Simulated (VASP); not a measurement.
# Si (Fd-3m) in VASP: single point with PBE

Aim: the single point of Si with PBE.

All numbers are computed with VASP 6.6.1; they aren't measurements. Logs are shortened: lines on timing, memory, paths and dates and some standing lists are left out, and cuts for length are marked.

## Step 1: The cell of the first run

The structure is cubic, space group Fd-3m (No. 227). Conventional cell: a = 5.470 Å, b = 5.470 Å, c = 5.470 Å, α = 90.00°, β = 90.00°, γ = 90.00°. Si (site symmetry -43m) has 4 Si at 2.37 Å within 3.1 Å.

## Step 2: Single point, PBE

The input, POSCAR:

```
Si
1.0
    0.0000000000      2.7351086630      2.7351086630
    2.7351086630      0.0000000000      2.7351086630
    2.7351086630      2.7351086630      0.0000000000
Si
2
Direct
    0.0000000000      0.0000000000      0.0000000000
    0.2500000000      0.2500000000      0.2500000000
```

The input, INCAR.step1:

```
SYSTEM = Si
ALGO = Normal ; EDIFF = 1E-6
ENCUT = 400 ; GGA = PE
GGA_COMPAT = .False. ; ISIF = 2
ISMEAR = 0 ; LASPH = .True.
LCHARG = .True. ; LORBIT = 11
LREAL = .False. ; LWAVE = .False.
NBANDS = 11 ; NEDOS = 2001
NELM = 120 ; PREC = Accurate
SIGMA = 0.02
```

The input, KPOINTS.step1:

```
k-points
0
Gamma
  8 8 8
  0 0 0
```

The input, INCAR.step2:

```
SYSTEM = Si
ALGO = Normal ; EDIFF = 1E-6
ENCUT = 400 ; GGA = PE
GGA_COMPAT = .False. ; ICHARG = 11
ISIF = 2 ; ISMEAR = -5
LASPH = .True. ; LCHARG = .False.
LORBIT = 11 ; LREAL = .False.
LWAVE = .False. ; NBANDS = 11
NEDOS = 1001 ; NELM = 120
PREC = Accurate ; SIGMA = 0.02
```

The input, KPOINTS.step2:

```
k-points
0
Gamma
  12 12 12
  0 0 0
```

Potentials or basis: VASP PAW PBE potentials, release 64 (Si).

Command:

```bash
$ cat potpaw_PBE.64/Si/POTCAR > POTCAR
$ cp INCAR.step1 INCAR
$ cp KPOINTS.step1 KPOINTS
$ mpirun -np 1 vasp_std > vasp.out
$ cp INCAR.step2 INCAR
$ cp KPOINTS.step2 KPOINTS
$ mpirun -np 1 vasp_std > vasp.out
```

OUTCAR:

```text
SYSTEM = Si
   EDIFF = 1E-6
   ENCUT = 400
   GGA = PE
   ICHARG = 11
   ISIF = 2
   ISMEAR = -5
   LASPH = .True.
   LORBIT = 11
   LREAL = .False.
   NELM = 120
   PREC = Accurate

 ion  position               nearest neighbor table
   1  0.000  0.000  0.000-   2 2.37   2 2.37   2 2.37   2 2.37
   2  0.250  0.250  0.250-   1 2.37   1 2.37   1 2.37   1 2.37

  LATTYP: Found a face centered cubic cell.
 ALAT       =     5.4702173260

  Lattice vectors:

 A1 = (   0.0000000000,   2.7351086630,   2.7351086630)
 A2 = (   2.7351086630,   0.0000000000,   2.7351086630)
 A3 = (   2.7351086630,   2.7351086630,   0.0000000000)

Analysis of symmetry for initial positions (statically):
=====================================================================
 Subroutine PRICEL returns:
 Original cell was already a primitive cell.

 Routine SETGRP: Setting up the symmetry group for a
 face centered cubic supercell.

 Subroutine GETGRP returns: Found 48 space group operations
 (whereof 24 operations were pure point group operations)
 out of a pool of 48 trial point group operations.

The static configuration has the point symmetry T_d .
 The point group associated with its full space group is O_h .

Analysis of symmetry for dynamics (positions and initial velocities):
=====================================================================
 Subroutine PRICEL returns:
 Original cell was already a primitive cell.

 Routine SETGRP: Setting up the symmetry group for a
 face centered cubic supercell.

 Subroutine GETGRP returns: Found 48 space group operations
 (whereof 24 operations were pure point group operations)
 out of a pool of 48 trial point group operations.

The dynamic configuration has the point symmetry T_d .
 The point group associated with its full space group is O_h .

 Subroutine INISYM returns: Found 48 space group operations
 (whereof 24 operations are pure point group operations),
 and found     1 'primitive' translations

----------------------------------------------------------------------------------------

                                     Primitive cell

  volume of cell :      40.9217

  direct lattice vectors                    reciprocal lattice vectors
     0.000000000  2.735108663  2.735108663    -0.182808093  0.182808093  0.182808093
     2.735108663  0.000000000  2.735108663     0.182808093 -0.182808093  0.182808093
     2.735108663  2.735108663  0.000000000     0.182808093  0.182808093 -0.182808093

  length of vectors
[... 101 lines left out ...]
   IALGO  =     38    algorithm
   IMIX   =      4    mixing-type and parameters
     AMIX     =   0.40;   BMIX     =  1.00
     AMIX_MAG =   1.60;   BMIX_MAG =  1.00
  volume/ion in A,a.u.               =      20.46       138.08
  Fermi-wavevector in a.u.,A,eV,Ry     =   0.950138  1.795501 12.282838  0.902763
  Thomas-Fermi vector in A             =   2.078487
   LORBIT       =     11    0 simple, 1 ext, 2 COOP (PROOUT), +10 PAW based schemes
   GGA     = PE    functional components
   LHFCALC =     F    Hartree Fock is set to
   AEXX    =    0.0000 exact exchange contribution
   IVDW    =     0    specifies the selected vdW correction
   LEPSILON=     F    determine dielectric tensor
   LRPA    =     F    only Hartree local field effects (RPA)
 non-spin polarized calculation
 Fermi weights with tetrahedron method with Bloechl corrections
  energy-cutoff  :      400.00
  volume of cell :       40.92
 maximum number of plane-waves:       757
 NGX is ok and might be reduce to    28

 number of electron       8.0000000 magnetization

 Free energy of the ion-electron system (eV)
  ---------------------------------------------------
  ext. energy  EPLUGINS =         0.00000000
  ---------------------------------------------------
  free energy    TOTEN  =       -10.84956192 eV

  energy without entropy =      -10.84956192  energy(sigma->0) =      -10.84956192

 E-fermi :   5.6200     XC(G=0):  -9.3233

 val. band max:        5.6096143998   @ k =   0.0000   0.0000   0.0000
 cond. band min:       6.2208367802   @ k =   0.4167   0.4167   0.0000
 fundamental gap:      0.6112223805
 Fermi energy:         5.6199594970

 k-point     1 :       0.0000    0.0000    0.0000
  band No.  band energies     occupation
      1      -6.2000      2.00000
      2       5.6096      2.00000
      3       5.6096      2.00000
      4       5.6096      2.00000
      5       8.1658      0.00000
      6       8.1658      0.00000
      7       8.1658      0.00000
      8       8.7341      0.00000
      9      13.3201      0.00000
     10      13.3201      0.00000
     11      13.4840      0.00000
[... 309 lines left out ...]
 k-point    24 :      -0.4167    0.1667    0.0000
  band No.  band energies     occupation
      1      -3.6532      2.00000
      2      -1.0664      2.00000
      3       2.6715      2.00000
      4       4.0492      2.00000
      5       7.7840      0.00000
      6       9.6290      0.00000
      7       9.9915      0.00000
      8      13.5037      0.00000
      9      14.0690      0.00000
     10      14.3433      0.00000
     11      16.6751      0.00000

 [... further k-points ...]

------------------------ aborting loop because EDIFF is reached ----------------------------------------

  FORCE on cell =-STRESS in cart. coord.  units (eV):
  Direction    XX          YY          ZZ          XY          YZ          ZX
  --------------------------------------------------------------------------------------
  -------------------------------------------------------------------------------------
  Total       -0.0287268     -0.0287268     -0.0287268      0.0000000     -0.0000000      0.0000000
  in kB       -1.1247173     -1.1247173     -1.1247173      0.0000000     -0.0000000      0.0000000
  external PRESSURE =      -1.1247173 kB  Pullay stress =       0.0000000 kB

 VOLUME and BASIS-vectors are now :
 -----------------------------------------------------------------------------
  energy-cutoff  :      400.00
  volume of cell :       40.92
      direct lattice vectors                 reciprocal lattice vectors
     0.000000000  2.735108663  2.735108663    -0.182808093  0.182808093  0.182808093
     2.735108663  0.000000000  2.735108663     0.182808093 -0.182808093  0.182808093
     2.735108663  2.735108663  0.000000000     0.182808093  0.182808093 -0.182808093

 POSITION                                       TOTAL-FORCE (eV/Angst)
 -----------------------------------------------------------------------------------
      0.00000      0.00000      0.00000        -0.000000     -0.000000     -0.000000
      1.36755      1.36755      1.36755         0.000000      0.000000      0.000000
 -----------------------------------------------------------------------------------
    total drift:                                0.000000      0.000000     -0.000000

  FREE ENERGIE OF THE ION-ELECTRON SYSTEM (eV)
  ---------------------------------------------------
  free  energy   TOTEN  =       -10.8495619186 eV

  energy  without entropy=      -10.8495619186  energy(sigma->0) =      -10.84956192

 total charge

# of ion       s       p       d       tot
------------------------------------------
    1        0.751   0.927   0.000   1.678
    2        0.751   0.927   0.000   1.678
--------------------------------------------------
tot          1.502   1.854   0.000   3.356
```

OUTCAR.step1:

```text
SYSTEM = Si
   EDIFF = 1E-6
   ENCUT = 400
   GGA = PE
   ISIF = 2
   ISMEAR = 0
   LASPH = .True.
   LORBIT = 11
   LREAL = .False.
   NELM = 120
[... 561 lines left out ...]
    total drift:                                0.000000      0.000000     -0.000000

  FREE ENERGIE OF THE ION-ELECTRON SYSTEM (eV)
  ---------------------------------------------------
  free  energy   TOTEN  =       -10.8458731725 eV

  energy  without entropy=      -10.8458731725  energy(sigma->0) =      -10.84587317

 total charge

# of ion       s       p       d       tot
------------------------------------------
    1        0.750   0.928   0.000   1.678
    2        0.750   0.928   0.000   1.678
--------------------------------------------------
tot          1.501   1.856   0.000   3.357
```

Wall time 24 s (1 thread of Intel Xeon 8481C, shared host); peak memory 0.15 GiB.

What came out:

```yaml
Valence_electrons_inside_the_program's_atomic_spheres: Si 1.68
```

Levels at points of the mesh, in eV from the valence-band top:
```tsv
k point	band 1	band 2	band 3	band 4	band 5	band 6	band 7	band 8	band 9
(0.00, 0.00, 0.00)	-11.81	0.00	0.00	0.00	2.56	2.56	2.56	3.12	7.71
(0.50, 0.00, 0.00)	-9.53	-6.87	-1.18	-1.18	1.46	3.35	3.35	7.70	10.50
(0.50, 0.50, 0.00)	-7.74	-7.74	-2.79	-2.79	0.75	0.75	9.93	9.93	10.91
```
